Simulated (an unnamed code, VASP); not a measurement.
Si3F2 in VASP and in the unnamed code

```
Si F
1.0
     3.62964    0.00000    0.00000
    -1.81482    3.14336    0.00000
     0.00000    0.00000    5.64713
Si F
3 2
Direct
  0.00000 0.00000 0.00000
  0.33333 0.66667 0.64500
  0.66667 0.33333 0.35500
  0.33333 0.66667 0.24500
  0.66667 0.33333 0.75500
```

Alike in both runs: task relaxation of cell and atoms; functional PBE; k mesh 6 × 6 × 4; occupations gaussian, width 0.1 eV; no spin polarisation.

```csv
,VASP,unnamed code
version,VASP 6.6.1,unnamed code
potentials or method,"VASP PAW PBE potentials, release 64 (Si, F), cutoff 600 eV","scalar-relativistic, plane waves, PAW"
valence electrons in the cell,26,26
```

```csv
,VASP,unnamed code,unnamed code less VASP
"gap on the k mesh at the Fermi level, each at its own relaxed structure (eV)",none,none,-
relaxed volume (Å³/atom),17.75,22.16,+4.417
relaxed cell length with the largest relative difference (Å),7.153,9.124,+1.9710
```

A gap of «none» marks a metal or a gap that the smearing closes. One of these differences is far larger than is usual between the two programs; its cause wasn't traced.

Noted on VASP's run: the volume moved by over 15 %.

How long it took:

|  | VASP | unnamed code |
| --- | --- | --- |
| wall time | not given | 46 s |
| run on | 1 core | 1 thread |
| processor | Intel Xeon 6975P-C (Granite Rapids) | Intel Xeon 6975P-C (Granite Rapids) |
| launch command | `mpirun -np 1 vasp_std > vasp.out` | `dft run input.yaml --threads 1 --pin off --max-ram 2560MiB --backend cpu --events-out ev --progress --plain --runs-dir out` |

Each run was timed once on a shared host, so it is rough. The unnamed code's time covers its whole relaxation, of 32 steps. The unnamed code was a development build.
